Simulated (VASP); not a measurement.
# MgZn2TeSe2 (Cmmm) in VASP: a series of runs

The runs below take MgZn2TeSe2 through single point, with PBE.

Program: VASP 6.6.1. These are calculated values, not measurements. Logs are shortened: lines on timing, memory, paths and dates and some standing lists are left out, and cuts for length are marked.

## Step 1: The cell of the first run

Symmetry: Cmmm, No. 65, orthorhombic system. The conventional cell has a = 6.495 Å, b = 8.011 Å, c = 5.244 Å, α = 90.00°, β = 90.00°, γ = 90.00°. Within 3.4 Å of Mg (site symmetry mmm) lie 4 Se at 2.58 Å and 4 Zn at 2.92 Å. Within 3.6 Å of Zn (site symmetry m2m) lie 3 Zn at 2.58 to 3.55 Å and 3 Te at 2.72 to 3.49 Å and 2 Mg at 2.92 Å and 4 Se at 3.17 Å. Te (site symmetry mmm) has 6 Zn at 2.72 to 3.49 Å and 8 Se at 3.68 Å within 3.7 Å. Within 3.4 Å of Se (site symmetry 2/m) lie 2 Mg at 2.58 Å and 4 Zn at 3.17 Å and 2 Se at 3.25 Å.

The cell was generated, and may not be a known phase.

## Step 2: Single point, PBE

Contents of INCAR:

```
  ALGO = Normal
  EDIFF = 1E-6
  ENCUT = 600
  GGA = PE
  GGA_COMPAT = False
  ISIF = 2
  ISMEAR = 0
  LASPH = True
  LCHARG = False
  LREAL = False
  LWAVE = False
  NBANDS = 31
  NELM = 120
  PREC = Accurate
  SIGMA = 0.15
```

Contents of KPOINTS:

```
k-points
0
Gamma
  3 3 3
```

Contents of POSCAR:

```
MgZn2TeSe2
1.0
    3.2473436743     -4.0052988510      0.0000000000
    3.2473436743      4.0052988510      0.0000000000
    0.0000000000      0.0000000000      5.2441346597
Mg Zn Te Se
1 2 1 2
Direct
    0.5000000000      0.5000000000      0.5000000000
    0.6607439267      0.3392560733      0.0000000000
    0.3392560733      0.6607439267      0.0000000000
    0.0000000000      0.0000000000      0.0000000000
    0.5000000000      0.0000000000      0.5000000000
    0.0000000000      0.5000000000      0.5000000000
```

Potentials or basis: VASP PAW PBE potentials, release 64 (Mg, Zn, Te, Se).

Started as:

```bash
$ cat potpaw_PBE.64/Mg/POTCAR potpaw_PBE.64/Zn/POTCAR potpaw_PBE.64/Te/POTCAR potpaw_PBE.64/Se/POTCAR > POTCAR
$ mpirun -np 1 vasp_std > vasp.out
```

OUTCAR:

```text
EDIFF = 1E-6
   ENCUT = 600
   GGA = PE
   ISIF = 2
   ISMEAR = 0
   LASPH = True
   LREAL = False
   NELM = 120
   PREC = Accurate

 ion  position               nearest neighbor table
   1  0.500  0.500  0.500-   5 2.58   6 2.58   5 2.58   6 2.58   2 2.92   3 2.92   2 2.92   3 2.92

   2  0.661  0.339  0.000-   3 2.58   4 2.72   1 2.92   1 2.92
   3  0.339  0.661  0.000-   2 2.58   4 2.72   1 2.92   1 2.92
   4  0.000  0.000  0.000-   2 2.72   3 2.72
   5  0.500  0.000  0.500-   1 2.58   1 2.58
   6  0.000  0.500  0.500-   1 2.58   1 2.58

  LATTYP: Found a base centered orthorhombic cell.
 ALAT       =     6.4946873486
 B/A-ratio  =     1.2334077488
 C/A-ratio  =     0.8074499015

  Lattice vectors:

 A1 = (   3.2473436743,  -4.0052988510,   0.0000000000)
 A2 = (   3.2473436743,   4.0052988510,   0.0000000000)
 A3 = (   0.0000000000,   0.0000000000,   5.2441346597)

Analysis of symmetry for initial positions (statically):
=====================================================================
 Subroutine PRICEL returns:
 Original cell was already a primitive cell.

 Routine SETGRP: Setting up the symmetry group for a
 base centered orthorhombic supercell.

 Subroutine GETGRP returns: Found  8 space group operations
 (whereof  8 operations were pure point group operations)
 out of a pool of  8 trial point group operations.

The static configuration has the point symmetry D_2h.

Analysis of symmetry for dynamics (positions and initial velocities):
=====================================================================
 Subroutine PRICEL returns:
 Original cell was already a primitive cell.

 Routine SETGRP: Setting up the symmetry group for a
 base centered orthorhombic supercell.

 Subroutine GETGRP returns: Found  8 space group operations
 (whereof  8 operations were pure point group operations)
 out of a pool of  8 trial point group operations.

The dynamic configuration has the point symmetry D_2h.

 Subroutine INISYM returns: Found  8 space group operations
 (whereof  8 operations are pure point group operations),
 and found     1 'primitive' translations

----------------------------------------------------------------------------------------

                                     Primitive cell

  volume of cell :     136.4165

  direct lattice vectors                    reciprocal lattice vectors
     3.247343674 -4.005298851  0.000000000     0.153972000 -0.124834630  0.000000000
     3.247343674  4.005298851  0.000000000     0.153972000  0.124834630  0.000000000
     0.000000000  0.000000000  5.244134660     0.000000000  0.000000000  0.190689230

  length of vectors
     5.156322316  5.156322316  5.244134660     0.198219731  0.198219731  0.190689230

  position of ions in fractional coordinates (direct lattice)
     0.500000000  0.500000000  0.500000000
     0.660743927  0.339256073  0.000000000
     0.339256073  0.660743927  0.000000000
     0.000000000  0.000000000  0.000000000
     0.500000000  0.000000000  0.500000000
     0.000000000  0.500000000  0.500000000

  ion indices of the primitive-cell ions
   primitive index   ion index
                 1           1
                 2           2
                 3           3
                 4           4
                 5           5
                 6           6

----------------------------------------------------------------------------------------

 KPOINTS: k-points

Automatic generation of k-mesh.
 Grid dimensions read from file:
 generate k-points for:    3    3    3

 Generating k-lattice:

  Cartesian coordinates                     Fractional coordinates (reciprocal lattice)
     0.051324000 -0.041611543  0.000000000     0.333333333 -0.000000000  0.000000000
     0.051324000  0.041611543  0.000000000    -0.000000000  0.333333333  0.000000000
     0.000000000  0.000000000  0.063563077     0.000000000  0.000000000  0.333333333

  Length of vectors
     0.066073244  0.066073244  0.063563077

  Shift w.r.t. Gamma in fractional coordinates (k-lattice)
     0.000000000  0.000000000  0.000000000

 Subroutine IBZKPT returns following result:
 ===========================================

 Found      8 irreducible k-points:

 Following reciprocal coordinates:
            Coordinates               Weight
  0.000000  0.000000  0.000000      1.000000
  0.333333  0.000000  0.000000      4.000000
  0.333333  0.333333  0.000000      2.000000
 -0.333333  0.333333  0.000000      2.000000
  0.000000  0.000000  0.333333      2.000000
  0.333333  0.000000  0.333333      8.000000
  0.333333  0.333333  0.333333      4.000000
 -0.333333  0.333333  0.333333      4.000000
   k-points           NKPTS =      8   k-points in BZ     NKDIM =      8   number of bands    NBANDS=     31
   number of dos      NEDOS =    301   number of ions     NIONS =      6
   total plane-waves  NPLWV =  74088
   dimension x,y,z NGX =    42 NGY =   42 NGZ =   42
   dimension x,y,z NGXF=    84 NGYF=   84 NGZF=   84
   ions per type =               1   2   1   2
   NGX,Y,Z   is equivalent  to a cutoff of  13.54, 13.54, 13.31 a.u.
   NGXF,Y,Z  is equivalent  to a cutoff of  27.08, 27.08, 26.63 a.u.
 SYSTEM =  unknown system
   PREC   = accura    normal or accurate (medium, high low for compatibility)
   ISTART =      0    job   : 0-new  1-cont  2-samecut
   ICHARG =      2    charge: 1-file 2-atom 10-const
   ISPIN  =      1    spin polarized calculation?
   LNONCOLLINEAR =      F non collinear calculations
   LSORBIT =      F    spin-orbit coupling
   LASPH  =      T    aspherical Exc in radial PAW
   ENCUT  =  600.0 eV  44.10 Ry    6.64 a.u.  10.30 10.30 10.47*2*pi/ulx,y,z
   NELM   =    120;   NELMIN=  2; NELMDL= -5     # of ELM steps
   EDIFF  = 0.1E-05   stopping-criterion for ELM
   LREAL  =      F    real-space projection
   EDIFFG = 0.1E-04   stopping-criterion for IOM
   NSW    =      0    number of steps for IOM
   IBRION =     -1    ionic relax: 0-MD 1-quasi-New 2-CG
   NFREE  =      0    steps in history (QN), initial steepest desc. (CG)
   ISIF   =      2    stress and relaxation
   ISYM   =      2    0-nonsym 1-usesym 2-fastsym
   POTIM  = 0.5000    time-step for ionic-motion
   TEBEG  =    0.0;   TEEND  =   0.0 temperature during run
   PSTRESS=    0.0 pullay stress
   NELECT =      44.0000    total number of electrons
   NUPDOWN=      -1.0000    fix difference up-down
   EMIN   =  10.00;   EMAX   =-10.00  energy-range for DOS
   EFERMI =   0.00;   METHOD = LEGACY
   ISMEAR =     0;   SIGMA  =   0.15  broadening in eV -4-tet -1-fermi 0-gaus
   EFERMI_NEDOS =   21; number of points for ismear=-14 and -15
   IALGO  =     38    algorithm
   IMIX   =      4    mixing-type and parameters
     AMIX     =   0.40;   BMIX     =  1.00
     AMIX_MAG =   1.60;   BMIX_MAG =  1.00
  volume/ion in A,a.u.               =      22.74       153.43
  Fermi-wavevector in a.u.,A,eV,Ry     =   1.122716  2.121626 17.150035  1.260492
  Thomas-Fermi vector in A             =   2.259378
   LORBIT       =      0    0 simple, 1 ext, 2 COOP (PROOUT), +10 PAW based schemes
   GGA     = PE    functional components
   LHFCALC =     F    Hartree Fock is set to
   AEXX    =    0.0000 exact exchange contribution
   IVDW    =     0    specifies the selected vdW correction
   LEPSILON=     F    determine dielectric tensor
   LRPA    =     F    only Hartree local field effects (RPA)
 non-spin polarized calculation
 Gauss-broadening in eV      SIGMA  =   0.15
  energy-cutoff  :      600.00
  volume of cell :      136.42
 maximum number of plane-waves:      4563
 NGX is ok and might be reduce to    42

 number of electron      44.0000036 magnetization

 Free energy of the ion-electron system (eV)
  ---------------------------------------------------
  ext. energy  EPLUGINS =         0.00000000
  ---------------------------------------------------
  free energy    TOTEN  =       -14.07008343 eV

  energy without entropy =      -14.04328410  energy(sigma->0) =      -14.05668376

 E-fermi :   3.6072     XC(G=0):  -9.7060

 val. band max:        3.5141978671   @ k =   0.3333   0.0000   0.0000
 cond. band min:       3.7836019315   @ k =   0.3333   0.0000   0.3333
 fundamental gap:      0.2694040645
 Fermi energy:         3.6071618467

 k-point     1 :       0.0000    0.0000    0.0000
  band No.  band energies     occupation
      1      -9.8940      2.00000
      2      -8.3010      2.00000
      3      -7.0684      2.00000
      4      -3.6699      2.00000
      5      -3.6614      2.00000
      6      -3.6265      2.00000
[... 23 lines left out ...]
     30       8.7655      0.00000
     31       8.7929      0.00000

 k-point     2 :       0.3333    0.0000    0.0000
  band No.  band energies     occupation
      1      -9.5363      2.00000
      2      -8.7363      2.00000
      3      -7.0533      2.00000
      4      -3.8858      2.00000
      5      -3.6577      2.00000
      6      -3.6038      2.00000
[... 23 lines left out ...]
     30       9.7464      0.00000
     31      10.2790      0.00000

 k-point     3 :       0.3333    0.3333    0.0000
  band No.  band energies     occupation
      1      -9.1816      2.00000
      2      -8.9933      2.00000
      3      -7.1332      2.00000
      4      -3.6998      2.00000
      5      -3.6732      2.00000
      6      -3.5887      2.00000
[... 23 lines left out ...]
     30      10.2134      0.00000
     31      11.1509      0.00000

 k-point     4 :      -0.3333    0.3333    0.0000
  band No.  band energies     occupation
      1      -9.5470      2.00000
      2      -8.4857      2.00000
      3      -7.1716      2.00000
      4      -3.9005      2.00000
      5      -3.6734      2.00000
      6      -3.6603      2.00000
[... 23 lines left out ...]
     30      10.2969      0.00000
     31      10.7610      0.00000

 k-point     5 :       0.0000    0.0000    0.3333
  band No.  band energies     occupation
      1      -9.7288      2.00000
      2      -8.2927      2.00000
      3      -7.3915      2.00000
      4      -3.7028      2.00000
      5      -3.6683      2.00000
      6      -3.6188      2.00000
[... 23 lines left out ...]
     30       9.3529      0.00000
     31       9.9321      0.00000

 k-point     6 :       0.3333    0.0000    0.3333
  band No.  band energies     occupation
      1      -9.4052      2.00000
      2      -8.6892      2.00000
      3      -7.2636      2.00000
      4      -3.8861      2.00000
      5      -3.6760      2.00000
      6      -3.6025      2.00000
[... 23 lines left out ...]
     30      10.2427      0.00000
     31      10.4946      0.00000

 k-point     7 :       0.3333    0.3333    0.3333
  band No.  band energies     occupation
      1      -9.1288      2.00000
      2      -8.9020      2.00000
      3      -7.1973      2.00000
      4      -3.7088      2.00000
      5      -3.6975      2.00000
      6      -3.5843      2.00000
[... 23 lines left out ...]
     30      10.1168      0.00000
     31      10.5631      0.00000

 k-point     8 :      -0.3333    0.3333    0.3333
  band No.  band energies     occupation
      1      -9.4520      2.00000
      2      -8.4682      2.00000
      3      -7.2157      2.00000
      4      -3.9120      2.00000
      5      -3.6931      2.00000
      6      -3.5772      2.00000
[... 23 lines left out ...]
     30       9.8625      0.00000
     31      10.1692      0.00000

------------------------ aborting loop because EDIFF is reached ----------------------------------------

  FORCE on cell =-STRESS in cart. coord.  units (eV):
  Direction    XX          YY          ZZ          XY          YZ          ZX
  --------------------------------------------------------------------------------------
  -------------------------------------------------------------------------------------
  Total        0.1478829      0.1711270     -0.0177061      0.0000000      0.0000000      0.0000000
  in kB        1.7368474      2.0098432     -0.2079535      0.0000000      0.0000000      0.0000000
  external PRESSURE =       1.1795790 kB  Pullay stress =       0.0000000 kB

 VOLUME and BASIS-vectors are now :
 -----------------------------------------------------------------------------
  energy-cutoff  :      600.00
  volume of cell :      136.42
      direct lattice vectors                 reciprocal lattice vectors
     3.247343674 -4.005298851  0.000000000     0.153972000 -0.124834630  0.000000000
     3.247343674  4.005298851  0.000000000     0.153972000  0.124834630  0.000000000
     0.000000000  0.000000000  5.244134660     0.000000000  0.000000000  0.190689230

 POSITION                                       TOTAL-FORCE (eV/Angst)
 -----------------------------------------------------------------------------------
      3.24734      0.00000      2.62207        -0.000000      0.000000      0.000000
      3.24734     -1.28765      0.00000        -0.000000     -0.014911      0.000000
      3.24734      1.28765      0.00000        -0.000000      0.014911      0.000000
      0.00000      0.00000      0.00000         0.000000      0.000000      0.000000
      1.62367     -2.00265      2.62207        -0.000000      0.000000      0.000000
      1.62367      2.00265      2.62207        -0.000000      0.000000      0.000000
 -----------------------------------------------------------------------------------
    total drift:                                0.000000      0.000000     -0.000000

  FREE ENERGIE OF THE ION-ELECTRON SYSTEM (eV)
  ---------------------------------------------------
  free  energy   TOTEN  =       -14.0700834278 eV

  energy  without entropy=      -14.0432840992  energy(sigma->0) =      -14.05668376
```

It took 64 s on 1 thread of Intel Xeon 8481C, shared host; peak memory 0.28 GiB.

Results:

- Free energy: -14.0701 eV
- Pressure: 0.1 GPa
- Largest force: 0.015 eV/Å
- Band gap on the k mesh: zero (bands 22 and 23 overlap by 0.63 eV)

Forces in eV/Å, atoms in the order of the input:
```
Mg   0.000  0.000  0.000
Zn   0.000 -0.015  0.000
Zn   0.000  0.015  0.000
Te   0.000  0.000  0.000
Se   0.000  0.000  0.000
Se   0.000  0.000  0.000
```

Levels at points of the mesh, in eV from the Fermi level:
```tsv
k point	band 18	band 19	band 20	band 21	band 22	band 23	band 24	band 25	band 26	band 27
(0.00, 0.00, 0.00)	-2.72	-1.26	-1.15	-0.85	0.23	0.70	1.05	1.78	2.83	2.88
```

Caveat: the k points lie up to 0.42 Å⁻¹ apart, too coarse for converged energies and pressures of a metal; semilocal functionals underestimate gaps, and a narrow one can read as zero; spin-orbit coupling is left out, which moves the levels of the heavy elements.

(Continued in part 2 of 2.)

The gap in the log of VASP goes by the Fermi energy; the results here count the filled bands.